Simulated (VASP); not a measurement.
# Al in VASP: single point with PBE

Aim: the single point of Al with PBE.

Program: VASP 6.6.1. These are calculated values, not measurements. Logs are shortened: lines on timing, memory, paths and dates and some standing lists are left out, and cuts for length are marked.

### Step 1. The cell of the first run

The cell holds a sublattice, 1 atom: a = 3.370 Å, b = 3.370 Å, c = 3.370 Å, α = 90.00°, β = 90.00°, γ = 90.00°.

### Step 2. Single point, PBE

Input file INCAR:

```
ALGO = Normal
EDIFF = 1E-6
ENCUT = 400
GGA = PE
GGA_COMPAT = F
ISIF = 2
ISMEAR = 0
LASPH = T
LCHARG = F
LREAL = F
LWAVE = F
NBANDS = 8
NELM = 120
PREC = Accurate
SIGMA = 0.1
```

Input file KPOINTS:

```
k-points
0
Gamma
  10 10 10
```

Input file POSCAR:

```
Al
1.0
    3.3703489700      0.0000000000      0.0000000000
    0.0000000000      3.3703489700      0.0000000000
    0.0000000000      0.0000000000      3.3703489700
Al
1
Direct
    0.0000000000      0.0000000000      0.0000000000
```

Potentials or basis: VASP PAW PBE potentials, release 64 (Al).

Launch:

```
$ cat potpaw_PBE.64/Al/POTCAR > POTCAR
$ mpirun -np 1 vasp_std > vasp.out
```

OUTCAR:

```text
EDIFF = 1E-6
   ENCUT = 400
   GGA = PE
   ISIF = 2
   ISMEAR = 0
   LASPH = T
   LREAL = F
   NELM = 120
   PREC = Accurate

 ion  position               nearest neighbor table
   1  0.000  0.000  0.000-

  LATTYP: Found a simple cubic cell.
 ALAT       =     3.3703489700

  Lattice vectors:

 A1 = (   3.3703489700,   0.0000000000,   0.0000000000)
 A2 = (   0.0000000000,   3.3703489700,   0.0000000000)
 A3 = (   0.0000000000,   0.0000000000,   3.3703489700)

Analysis of symmetry for initial positions (statically):
=====================================================================
 Subroutine PRICEL returns:
 Original cell was already a primitive cell.

 Routine SETGRP: Setting up the symmetry group for a
 simple cubic supercell.

 Subroutine GETGRP returns: Found 48 space group operations
 (whereof 48 operations were pure point group operations)
 out of a pool of 48 trial point group operations.

The static configuration has the point symmetry O_h .

Analysis of symmetry for dynamics (positions and initial velocities):
=====================================================================
 Subroutine PRICEL returns:
 Original cell was already a primitive cell.

 Routine SETGRP: Setting up the symmetry group for a
 simple cubic supercell.

 Subroutine GETGRP returns: Found 48 space group operations
 (whereof 48 operations were pure point group operations)
 out of a pool of 48 trial point group operations.

The dynamic configuration has the point symmetry O_h .

 Subroutine INISYM returns: Found 48 space group operations
 (whereof 48 operations are pure point group operations),
 and found     1 'primitive' translations

----------------------------------------------------------------------------------------

                                     Primitive cell

  volume of cell :      38.2846

  direct lattice vectors                    reciprocal lattice vectors
     3.370348970  0.000000000  0.000000000     0.296705181  0.000000000  0.000000000
     0.000000000  3.370348970  0.000000000     0.000000000  0.296705181  0.000000000
     0.000000000  0.000000000  3.370348970     0.000000000  0.000000000  0.296705181

  length of vectors
     3.370348970  3.370348970  3.370348970     0.296705181  0.296705181  0.296705181

  position of ions in fractional coordinates (direct lattice)
     0.000000000  0.000000000  0.000000000

  ion indices of the primitive-cell ions
   primitive index   ion index
                 1           1

----------------------------------------------------------------------------------------

 KPOINTS: k-points

Automatic generation of k-mesh.
 Grid dimensions read from file:
 generate k-points for:   10   10   10

 Generating k-lattice:

  Cartesian coordinates                     Fractional coordinates (reciprocal lattice)
     0.029670518  0.000000000  0.000000000     0.100000000  0.000000000  0.000000000
     0.000000000  0.029670518  0.000000000     0.000000000  0.100000000  0.000000000
     0.000000000  0.000000000  0.029670518     0.000000000  0.000000000  0.100000000

  Length of vectors
     0.029670518  0.029670518  0.029670518

  Shift w.r.t. Gamma in fractional coordinates (k-lattice)
     0.000000000  0.000000000  0.000000000

 Subroutine IBZKPT returns following result:
 ===========================================

 Found     56 irreducible k-points:

 Following reciprocal coordinates:
            Coordinates               Weight
  0.000000  0.000000  0.000000      1.000000
  0.100000  0.000000  0.000000      6.000000
  0.200000  0.000000  0.000000      6.000000
  0.300000  0.000000  0.000000      6.000000
  0.400000  0.000000  0.000000      6.000000
  0.500000  0.000000  0.000000      3.000000
[... 16 lines left out ...]
  0.200000  0.100000  0.100000     24.000000
  0.300000  0.100000  0.100000     24.000000
 [... further k-points ...]
   k-points           NKPTS =     56   k-points in BZ     NKDIM =     56   number of bands    NBANDS=      8
   number of dos      NEDOS =    301   number of ions     NIONS =      1
   total plane-waves  NPLWV =  13824
   dimension x,y,z NGX =    24 NGY =   24 NGZ =   24
   dimension x,y,z NGXF=    48 NGYF=   48 NGZF=   48
   ions per type =               1
   NGX,Y,Z   is equivalent  to a cutoff of  11.84, 11.84, 11.84 a.u.
   NGXF,Y,Z  is equivalent  to a cutoff of  23.68, 23.68, 23.68 a.u.
 SYSTEM =  unknown system
   PREC   = accura    normal or accurate (medium, high low for compatibility)
   ISTART =      0    job   : 0-new  1-cont  2-samecut
   ICHARG =      2    charge: 1-file 2-atom 10-const
   ISPIN  =      1    spin polarized calculation?
   LNONCOLLINEAR =      F non collinear calculations
   LSORBIT =      F    spin-orbit coupling
   LASPH  =      T    aspherical Exc in radial PAW
   ENCUT  =  400.0 eV  29.40 Ry    5.42 a.u.   5.50  5.50  5.50*2*pi/ulx,y,z
   NELM   =    120;   NELMIN=  2; NELMDL= -5     # of ELM steps
   EDIFF  = 0.1E-05   stopping-criterion for ELM
   LREAL  =      F    real-space projection
   EDIFFG = 0.1E-04   stopping-criterion for IOM
   NSW    =      0    number of steps for IOM
   IBRION =     -1    ionic relax: 0-MD 1-quasi-New 2-CG
   NFREE  =      0    steps in history (QN), initial steepest desc. (CG)
   ISIF   =      2    stress and relaxation
   ISYM   =      2    0-nonsym 1-usesym 2-fastsym
   POTIM  = 0.5000    time-step for ionic-motion
   TEBEG  =    0.0;   TEEND  =   0.0 temperature during run
   PSTRESS=    0.0 pullay stress
   NELECT =       3.0000    total number of electrons
   NUPDOWN=      -1.0000    fix difference up-down
   EMIN   =  10.00;   EMAX   =-10.00  energy-range for DOS
   EFERMI =   0.00;   METHOD = LEGACY
   ISMEAR =     0;   SIGMA  =   0.10  broadening in eV -4-tet -1-fermi 0-gaus
   EFERMI_NEDOS =   21; number of points for ismear=-14 and -15
   IALGO  =     38    algorithm
   IMIX   =      4    mixing-type and parameters
     AMIX     =   0.40;   BMIX     =  1.00
     AMIX_MAG =   1.60;   BMIX_MAG =  1.00
  volume/ion in A,a.u.               =      38.28       258.36
  Fermi-wavevector in a.u.,A,eV,Ry     =   0.700552  1.323851  6.677374  0.490773
  Thomas-Fermi vector in A             =   1.784736
   LORBIT       =      0    0 simple, 1 ext, 2 COOP (PROOUT), +10 PAW based schemes
   GGA     = PE    functional components
   LHFCALC =     F    Hartree Fock is set to
   AEXX    =    0.0000 exact exchange contribution
   IVDW    =     0    specifies the selected vdW correction
   LEPSILON=     F    determine dielectric tensor
   LRPA    =     F    only Hartree local field effects (RPA)
 non-spin polarized calculation
 Gauss-broadening in eV      SIGMA  =   0.10
  energy-cutoff  :      400.00
  volume of cell :       38.28
 maximum number of plane-waves:       739
 NGX is ok and might be reduce to    24
   NGX = 11   NGY = 11   NGZ = 11

 number of electron       3.0000000 magnetization

 Free energy of the ion-electron system (eV)
  ---------------------------------------------------
  ext. energy  EPLUGINS =         0.00000000
  ---------------------------------------------------
  free energy    TOTEN  =        -2.52539627 eV

  energy without entropy =       -2.52097919  energy(sigma->0) =       -2.52318773

 E-fermi :   1.4907     XC(G=0):  -7.3359

 val. band max:        1.4836433930   @ k =   0.4000   0.4000   0.0000
 cond. band min:       1.5684425023   @ k =   0.3000   0.1000   0.0000
 fundamental gap:      0.0847991093
 Fermi energy:         1.4907350155

 k-point     1 :       0.0000    0.0000    0.0000
  band No.  band energies     occupation
      1      -5.2029      2.00000
      2       6.7096      0.00000
      3       6.7096      0.00000
      4       6.7096      0.00000
      5       8.0049      0.00000
      6       8.0049      0.00000
      7      10.3888      0.00000
      8      17.8993      0.00000

 k-point     2 :       0.1000    0.0000    0.0000
  band No.  band energies     occupation
      1      -5.0825      2.00000
      2       5.1549      0.00000
      3       6.8080      0.00000
      4       6.8080      0.00000
      5       8.1084      0.00000
      6       9.1670      0.00000
      7      11.0871      0.00000
      8      16.8501      0.00000

 k-point     3 :       0.2000    0.0000    0.0000
  band No.  band energies     occupation
      1      -4.7265      2.00000
      2       3.2075      0.00000
      3       7.0938      0.00000
      4       7.0938      0.00000
      5       8.4061      0.00000
      6       9.9640      0.00000
      7      13.0612      0.00000
      8      15.1673      0.00000

 k-point     4 :       0.3000    0.0000    0.0000
  band No.  band energies     occupation
      1      -4.1578      2.00000
      2       1.4582      1.35472
      3       7.5290      0.00000
      4       7.5290      0.00000
      5       8.8521      0.00000
      6      10.6887      0.00000
      7      13.6324      0.00000
      8      13.6324      0.00000

 k-point     5 :       0.4000    0.0000    0.0000
  band No.  band energies     occupation
      1      -3.4624      2.00000
      2       0.0446      2.00000
      3       8.0015      0.00000
      4       8.0015      0.00000
      5       9.3209      0.00000
      6      11.5857      0.00000
      7      12.4800      0.00000
      8      12.4800      0.00000
[... 177 lines left out ...]
 k-point    22 :       0.1000    0.1000    0.1000
  band No.  band energies     occupation
      1      -4.8417      2.00000
      2       5.1946      0.00000
      3       5.1946      0.00000
      4       5.8269      0.00000
      5      10.1673      0.00000
      6      10.1673      0.00000
      7      11.7206      0.00000
      8      15.7341      0.00000

 k-point    23 :       0.2000    0.1000    0.1000
  band No.  band energies     occupation
      1      -4.4858      2.00000
      2       3.4119      0.00000
      3       5.4917      0.00000
      4       5.9992      0.00000
      5      10.4506      0.00000
      6      11.2943      0.00000
      7      12.8902      0.00000
      8      13.8968      0.00000

 k-point    24 :       0.3000    0.1000    0.1000
  band No.  band energies     occupation
      1      -3.9169      2.00000
      2       1.6784      0.00796
      3       5.9442      0.00000
      4       6.4942      0.00000
      5      10.8732      0.00000
      6      11.3801      0.00000
      7      12.2766      0.00000
      8      12.9059      0.00000

 [... further k-points ...]
[... 5 lines left out ...]
  --------------------------------------------------------------------------------------
  -------------------------------------------------------------------------------------
  Total       -1.8775445     -1.8775445     -1.8775445     -0.0000000     -0.0000000      0.0000000
  in kB      -78.5735204    -78.5735204    -78.5735204     -0.0000000     -0.0000000      0.0000000
  external PRESSURE =     -78.5735204 kB  Pullay stress =       0.0000000 kB

 VOLUME and BASIS-vectors are now :
 -----------------------------------------------------------------------------
  energy-cutoff  :      400.00
  volume of cell :       38.28
      direct lattice vectors                 reciprocal lattice vectors
     3.370348970  0.000000000  0.000000000     0.296705181  0.000000000  0.000000000
     0.000000000  3.370348970  0.000000000     0.000000000  0.296705181  0.000000000
     0.000000000  0.000000000  3.370348970     0.000000000  0.000000000  0.296705181

 POSITION                                       TOTAL-FORCE (eV/Angst)
 -----------------------------------------------------------------------------------
      0.00000      0.00000      0.00000         0.000000      0.000000      0.000000
 -----------------------------------------------------------------------------------
    total drift:                               -0.000000     -0.000000      0.000000

  FREE ENERGIE OF THE ION-ELECTRON SYSTEM (eV)
  ---------------------------------------------------
  free  energy   TOTEN  =        -2.5253962696 eV

  energy  without entropy=       -2.5209791893  energy(sigma->0) =       -2.52318773
```

It took 2.6 s on 1 thread of Intel Xeon 6975P-C (Granite Rapids), shared host; peak memory 0.13 GiB.

Results:

| Quantity | Value |
| --- | --- |
| Free energy | -2.5254 eV |
| Pressure | -7.9 GPa |
